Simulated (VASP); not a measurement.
## ZnSe: single point with PBE

ZnSe, a slab with vacuum:

```
CELL_PARAMETERS angstrom
4.05363 0.00000 0.00000
0.00000 5.73270 0.00000
0.00000 0.00000 16.00000
ATOMIC_POSITIONS crystal
Zn 0.25000 0.12500 0.50000
Se 0.75000 0.87500 0.50000
```

```
Program             : VASP 6.6.1
Task                : single point
Functional          : PBE
Potentials or basis : VASP PAW PBE potentials, release 64 (Zn, Se)
Cutoff              : 400 eV
k mesh              : 6 × 5 × 1
Occupations         : fermi-dirac, width 0.02 eV
Spin                : no spin polarisation
```

| Property | Result |
| --- | --- |
| Largest force | 1.900 eV/Å |
| Band gap on the k mesh | 0.87 eV (least direct gap 0.98 eV) |

Forces in eV/Å, atoms in the order of the input:
```
Zn   0.000 -1.900  0.000
Se   0.000  1.900  0.000
```

Levels at points of the mesh, in eV from the valence-band top:
| k point | band 6 | band 7 | band 8 | band 9 | band 10 | band 11 | band 12 | band 13 |
| --- | --- | --- | --- | --- | --- | --- | --- | --- |
| (0.00, 0.00, 0.00) | -6.33 | -2.33 | -0.72 | -0.48 | 0.87 | 4.47 | 4.74 | 5.06 |
| (0.50, 0.00, 0.00) | -6.27 | -3.79 | -1.10 | -0.02 | 1.54 | 3.96 | 4.75 | 6.05 |

Wall time 57 s on 1 thread of Intel Xeon 8481C (shared host), peak memory 0.35 GiB.
